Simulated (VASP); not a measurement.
Write the native input for VASP 6.6.1 that does the following.

* Task: single point
* Functional: PBE
* Potentials or basis: VASP PAW PBE potentials, release 64 (Sn_d, Ge_d)
* Cutoff: 500 eV
* k mesh: 4 × 4 × 2
* Occupations: gaussian, width 0.2 eV
* Spin: no spin polarisation
* Dipole correction: no
* Further INCAR settings: ALGO = Normal; EDIFF = 1e-06; NBANDS = 51

The structure of Sn2Ge lies in POSCAR:

```
Sn2Ge
1.0
    5.1382742913      0.0000000031      0.0000000000
   -2.5691371483      4.4498760664      0.0000000000
    0.0000000000      0.0000000000      6.8459170610
Sn Ge
4 2
Direct
    0.3333333333      0.6666666667      0.4665847093
    0.6666666667      0.3333333333      0.9665847093
    0.3333333333      0.6666666667      0.0334152907
    0.6666666667      0.3333333333      0.5334152907
    0.0000000000      0.0000000000      0.2500000000
    0.0000000000      0.0000000000      0.7500000000
```

The cell was generated, and may not be a known phase.

The input as run:

INCAR

```
SYSTEM = Sn2Ge
ALGO = Normal
EDIFF = 1E-6
ENCUT = 500
GGA = PE
GGA_COMPAT = .FALSE.
ISIF = 2
ISMEAR = 0
LASPH = .TRUE.
LCHARG = .TRUE.
LELF = .TRUE.
LREAL = .FALSE.
LVHAR = .TRUE.
LWAVE = .FALSE.
NBANDS = 51
NELM = 120
PREC = Accurate
SIGMA = 0.2
```

KPOINTS

```
k-points
0
G
  4 4 2
  0 0 0
```

Potentials or basis: VASP PAW PBE potentials, release 64 (Sn_d, Ge_d).

Launch:

```bash
$ cat potpaw_PBE.64/Sn_d/POTCAR potpaw_PBE.64/Ge_d/POTCAR > POTCAR
$ mpirun -np 1 vasp_std > vasp.out
```

It gave:

```yaml
Pressure: 0.0 GPa
Largest_force: 0.021 eV/Å
Band_gap_on_the_k_mesh: zero (bands 42 and 43 overlap by 2.05 eV)
```

Caveat: the k points lie up to 0.46 Å⁻¹ apart, too coarse for converged energies and pressures of a metal; spin-orbit coupling is left out, which moves the levels of the heavy elements.

It took 88 s on 1 thread of Intel Xeon 8481C (shared host), peak memory 0.28 GiB.
